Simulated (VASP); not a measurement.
# Al (P6/mmm) in VASP: a series of runs

Runs on Al. Level: RPBE. Tasks: single point.

Program: VASP 6.6.1. These are calculated values, not measurements. Logs are shortened: lines on timing, memory, paths and dates and some standing lists are left out, and cuts for length are marked.

## Step 1: The cell of the first run

It takes space group P6/mmm (No. 191, hexagonal). The conventional cell has a = 4.612 Å, b = 4.612 Å, c = 2.855 Å, α = 90.00°, β = 90.00°, γ = 120.00°. Al (site symmetry 6/mmm) has 14 Al at 2.86 to 3.02 Å within 3.8 Å. Within 3.5 Å of Al (site symmetry -6m2) lie 11 Al at 2.66 to 3.02 Å.

## Step 2: Single point, RPBE

File INCAR:

```
SYSTEM = Al
ALGO = Normal
EDIFF = 1E-6
ENCUT = 520
GGA = RP
ISIF = 2
ISMEAR = -1
LASPH = .TRUE.
LCHARG = .FALSE.
LREAL = .FALSE.
LWAVE = .FALSE.
NBANDS = 12
NELM = 60
PREC = Accurate
SIGMA = 0.1
```

File KPOINTS:

```
k-points
0
G
  8 8 11
  0 0 0
```

File POSCAR:

```
Al
1.0
    4.6116459502      0.0000000000      0.0000000000
   -2.3058229751      3.9938025462      0.0000000000
    0.0000000000      0.0000000000      2.8551315447
Al
3
Direct
    1.0000000000      0.0000000000      0.0000000000
    0.3333333333      0.6666666667      0.5000000000
    0.6666666667      0.3333333333      0.5000000000
```

Potentials or basis: VASP PAW PBE potentials, release 64 (Al).

Started as:

```bash
$ cat potpaw_PBE.64/Al/POTCAR > POTCAR
$ mpirun -np 1 vasp_std > vasp.out
```

OUTCAR:

```text
SYSTEM = Al
   EDIFF = 1E-6
   ENCUT = 520
   GGA = RP
   ISIF = 2
   ISMEAR = -1
   LASPH = .TRUE.
   LREAL = .FALSE.
   NELM = 60
   PREC = Accurate

 ion  position               nearest neighbor table
   1  0.000  0.000  0.000-   2 3.02   3 3.02   2 3.02   3 3.02   3 3.02   3 3.02   2 3.02   2 3.02
                             3 3.02   3 3.02   2 3.02   2 3.02
   2  0.333  0.667  0.500-   3 2.66   3 2.66   3 2.66   1 3.02   1 3.02   1 3.02   1 3.02   1 3.02
                             1 3.02
   3  0.667  0.333  0.500-   2 2.66   2 2.66   2 2.66   1 3.02   1 3.02   1 3.02   1 3.02   1 3.02
                             1 3.02

  LATTYP: Found a hexagonal cell.
 ALAT       =     4.6116459502
 C/A-ratio  =     0.6191133438

  Lattice vectors:

 A1 = (   4.6116459502,   0.0000000000,   0.0000000000)
 A2 = (  -2.3058229751,   3.9938025462,   0.0000000000)
 A3 = (   0.0000000000,   0.0000000000,   2.8551315447)

Analysis of symmetry for initial positions (statically):
=====================================================================
 Subroutine PRICEL returns:
 Original cell was already a primitive cell.

 Routine SETGRP: Setting up the symmetry group for a
 hexagonal supercell.

 Subroutine GETGRP returns: Found 24 space group operations
 (whereof 24 operations were pure point group operations)
 out of a pool of 24 trial point group operations.

The static configuration has the point symmetry D_6h.

Analysis of symmetry for dynamics (positions and initial velocities):
=====================================================================
 Subroutine PRICEL returns:
 Original cell was already a primitive cell.

 Routine SETGRP: Setting up the symmetry group for a
 hexagonal supercell.

 Subroutine GETGRP returns: Found 24 space group operations
 (whereof 24 operations were pure point group operations)
 out of a pool of 24 trial point group operations.

The dynamic configuration has the point symmetry D_6h.

 Subroutine INISYM returns: Found 24 space group operations
 (whereof 24 operations are pure point group operations),
 and found     1 'primitive' translations

----------------------------------------------------------------------------------------

                                     Primitive cell

  volume of cell :      52.5858

  direct lattice vectors                    reciprocal lattice vectors
     4.611645950  0.000000000  0.000000000     0.216842319  0.125193971  0.000000000
    -2.305822975  3.993802546  0.000000000     0.000000000  0.250387942  0.000000000
     0.000000000  0.000000000  2.855131545     0.000000000  0.000000000  0.350246559

  length of vectors
     4.611645950  4.611645950  2.855131545     0.250387942  0.250387942  0.350246559

  position of ions in fractional coordinates (direct lattice)
     0.000000000  0.000000000  0.000000000
     0.333333333  0.666666667  0.500000000
     0.666666667  0.333333333  0.500000000

  ion indices of the primitive-cell ions
   primitive index   ion index
                 1           1
                 2           2
                 3           3

----------------------------------------------------------------------------------------

 KPOINTS: k-points

Automatic generation of k-mesh.
 Grid dimensions read from file:
 generate k-points for:    8    8   11

 Generating k-lattice:

  Cartesian coordinates                     Fractional coordinates (reciprocal lattice)
     0.027105290  0.015649246  0.000000000     0.125000000  0.000000000  0.000000000
     0.000000000  0.031298493  0.000000000     0.000000000  0.125000000  0.000000000
     0.000000000  0.000000000  0.031840596     0.000000000  0.000000000  0.090909091

  Length of vectors
     0.031298493  0.031298493  0.031840596

  Shift w.r.t. Gamma in fractional coordinates (k-lattice)
     0.000000000  0.000000000  0.000000000

 Subroutine IBZKPT returns following result:
 ===========================================

 Found     60 irreducible k-points:

 Following reciprocal coordinates:
            Coordinates               Weight
  0.000000  0.000000  0.000000      1.000000
  0.125000  0.000000  0.000000      6.000000
  0.250000  0.000000  0.000000      6.000000
  0.375000  0.000000  0.000000      6.000000
  0.500000  0.000000  0.000000      3.000000
  0.125000  0.125000  0.000000      6.000000
[... 16 lines left out ...]
  0.250000  0.000000  0.181818     12.000000
  0.375000  0.000000  0.181818     12.000000
 [... further k-points ...]
   k-points           NKPTS =     60   k-points in BZ     NKDIM =     60   number of bands    NBANDS=     12
   number of dos      NEDOS =    301   number of ions     NIONS =      3
   total plane-waves  NPLWV =  31104
   dimension x,y,z NGX =    36 NGY =   36 NGZ =   24
   dimension x,y,z NGXF=    72 NGYF=   72 NGZF=   48
   ions per type =               3
   NGX,Y,Z   is equivalent  to a cutoff of  12.98, 12.98, 13.97 a.u.
   NGXF,Y,Z  is equivalent  to a cutoff of  25.96, 25.96, 27.95 a.u.
 SYSTEM =  Al
   PREC   = accura    normal or accurate (medium, high low for compatibility)
   ISTART =      0    job   : 0-new  1-cont  2-samecut
   ICHARG =      2    charge: 1-file 2-atom 10-const
   ISPIN  =      1    spin polarized calculation?
   LNONCOLLINEAR =      F non collinear calculations
   LSORBIT =      F    spin-orbit coupling
   LASPH  =      T    aspherical Exc in radial PAW
   ENCUT  =  520.0 eV  38.22 Ry    6.18 a.u.   8.57  8.57  5.31*2*pi/ulx,y,z
   NELM   =     60;   NELMIN=  2; NELMDL= -5     # of ELM steps
   EDIFF  = 0.1E-05   stopping-criterion for ELM
   LREAL  =      F    real-space projection
   EDIFFG = 0.1E-04   stopping-criterion for IOM
   NSW    =      0    number of steps for IOM
   IBRION =     -1    ionic relax: 0-MD 1-quasi-New 2-CG
   NFREE  =      0    steps in history (QN), initial steepest desc. (CG)
   ISIF   =      2    stress and relaxation
   ISYM   =      2    0-nonsym 1-usesym 2-fastsym
   POTIM  = 0.5000    time-step for ionic-motion
   TEBEG  =    0.0;   TEEND  =   0.0 temperature during run
   PSTRESS=    0.0 pullay stress
   NELECT =       9.0000    total number of electrons
   NUPDOWN=      -1.0000    fix difference up-down
   EMIN   =  10.00;   EMAX   =-10.00  energy-range for DOS
   EFERMI =   0.00;   METHOD = LEGACY
   ISMEAR =    -1;   SIGMA  =   0.10  broadening in eV -4-tet -1-fermi 0-gaus
   EFERMI_NEDOS =   21; number of points for ismear=-14 and -15
   IALGO  =     38    algorithm
   IMIX   =      4    mixing-type and parameters
     AMIX     =   0.40;   BMIX     =  1.00
     AMIX_MAG =   1.60;   BMIX_MAG =  1.00
  volume/ion in A,a.u.               =      17.53       118.29
  Fermi-wavevector in a.u.,A,eV,Ry     =   0.908935  1.717638 11.240625  0.826163
  Thomas-Fermi vector in A             =   2.032920
   LORBIT       =      0    0 simple, 1 ext, 2 COOP (PROOUT), +10 PAW based schemes
   GGA     = RP    functional components
   LHFCALC =     F    Hartree Fock is set to
   AEXX    =    0.0000 exact exchange contribution
   IVDW    =     0    specifies the selected vdW correction
   LEPSILON=     F    determine dielectric tensor
   LRPA    =     F    only Hartree local field effects (RPA)
 non-spin polarized calculation
  energy-cutoff  :      520.00
  volume of cell :       52.59
 maximum number of plane-waves:      1434
 NGX is ok and might be reduce to    36
   NGX = 17   NGY = 17   NGZ = 11

 number of electron       9.0000000 magnetization

 Free energy of the ion-electron system (eV)
  ---------------------------------------------------
  ext. energy  EPLUGINS =         0.00000000
  ---------------------------------------------------
  free energy    TOTEN  =       -10.18991474 eV

  energy without entropy =      -10.13997013  energy(sigma->0) =      -10.16494243

 E-fermi :   7.4725     XC(G=0):  -9.9228

 val. band max:        7.4621039660   @ k =   0.1250   0.0000   0.0909
 cond. band min:       7.4792258284   @ k =   0.2500   0.2500   0.0000
 fundamental gap:      0.0171218624
 Fermi energy:         7.4725141870

 k-point     1 :       0.0000    0.0000    0.0000
  band No.  band energies     occupation
      1      -3.2586      2.00000
      2       5.4738      2.00000
      3       5.4738      2.00000
      4       5.5762      2.00000
      5       5.5762      2.00000
      6       6.2513      1.99999
      7       6.3642      1.99997
      8      13.5960      0.00000
      9      14.5693      0.00000
     10      20.7963      0.00000
     11      21.0563      0.00000
     12      21.0727      0.00000

 k-point     2 :       0.1250    0.0000    0.0000
  band No.  band energies     occupation
      1      -3.1135      2.00000
      2       3.6765      2.00000
      3       4.5779      2.00000
      4       5.0154      2.00000
      5       6.7425      1.99865
      6       7.3272      1.62094
      7       8.1479      0.00233
      8      13.7205      0.00000
      9      14.6750      0.00000
     10      19.2155      0.00000
     11      19.2606      0.00000
     12      19.7183      0.00000

 k-point     3 :       0.2500    0.0000    0.0000
  band No.  band energies     occupation
      1      -2.6791      2.00000
      2       1.8756      2.00000
      3       3.9033      2.00000
      4       4.3279      2.00000
      5       8.2279      0.00105
      6       8.7976      0.00000
      7      10.6558      0.00000
      8      14.0940      0.00000
      9      14.9123      0.00000
     10      16.7179      0.00000
     11      17.1388      0.00000
     12      18.0961      0.00000
[... 286 lines left out ...]
 k-point    23 :       0.2500    0.0000    0.1818
  band No.  band energies     occupation
      1      -2.0837      2.00000
      2       2.4524      2.00000
      3       4.4572      2.00000
      4       4.9078      2.00000
      5       8.7737      0.00000
      6       8.9145      0.00000
      7       9.4480      0.00000
      8      11.1140      0.00000
      9      13.6104      0.00000
     10      15.2557      0.00000
     11      15.6456      0.00000
     12      17.5549      0.00000

 k-point    24 :       0.3750    0.0000    0.1818
  band No.  band energies     occupation
      1      -1.3653      2.00000
      2       0.9102      2.00000
      3       4.0525      2.00000
      4       4.4903      2.00000
      5       9.6662      0.00000
      6      10.5099      0.00000
      7      10.8621      0.00000
      8      11.9337      0.00000
      9      14.0448      0.00000
     10      14.3963      0.00000
     11      14.8257      0.00000
     12      15.5487      0.00000

 [... further k-points ...]
[... 5 lines left out ...]
  --------------------------------------------------------------------------------------
  -------------------------------------------------------------------------------------
  Total       -0.0527587     -0.0527587     -0.0433176      0.0000000     -0.0000000      0.0000000
  in kB       -1.6074444     -1.6074444     -1.3197948      0.0000000     -0.0000000      0.0000000
  external PRESSURE =      -1.5115612 kB  Pullay stress =       0.0000000 kB

 VOLUME and BASIS-vectors are now :
 -----------------------------------------------------------------------------
  energy-cutoff  :      520.00
  volume of cell :       52.59
      direct lattice vectors                 reciprocal lattice vectors
     4.611645950  0.000000000  0.000000000     0.216842319  0.125193971  0.000000000
    -2.305822975  3.993802546  0.000000000     0.000000000  0.250387942  0.000000000
     0.000000000  0.000000000  2.855131545     0.000000000  0.000000000  0.350246559

 POSITION                                       TOTAL-FORCE (eV/Angst)
 -----------------------------------------------------------------------------------
      0.00000      0.00000      0.00000        -0.000000      0.000000      0.000000
     -0.00000      2.66254      1.42757        -0.000000      0.000000      0.000000
      2.30582      1.33127      1.42757         0.000000      0.000000      0.000000
 -----------------------------------------------------------------------------------
    total drift:                               -0.000000     -0.000000     -0.000000

  FREE ENERGIE OF THE ION-ELECTRON SYSTEM (eV)
  ---------------------------------------------------
  free  energy   TOTEN  =       -10.1899147389 eV

  energy  without entropy=      -10.1399701253  energy(sigma->0) =      -10.16494243
```

Wall time 18 s (1 thread of AMD EPYC 7R13 (Zen 3), shared host); peak memory 0.15 GiB.

What came out:

```yaml
Free_energy: -10.1899 eV
Pressure: -0.2 GPa
```

Levels at points of the mesh, in eV from the Fermi level:
```csv
k point,band 1,band 2,band 3,band 4,band 5,band 6,band 7,band 8
"(0.00, 0.00, 0.00)",-10.73,-2.00,-2.00,-1.90,-1.90,-1.22,-1.11,6.12
"(0.50, 0.00, 0.00)",-8.44,-8.41,-4.11,-3.71,4.39,4.66,4.85,5.00
```

Caveat: the PAW data sets were made with another functional, which shifts forces and pressure a little.

(Part 1 of 2 ends here.)
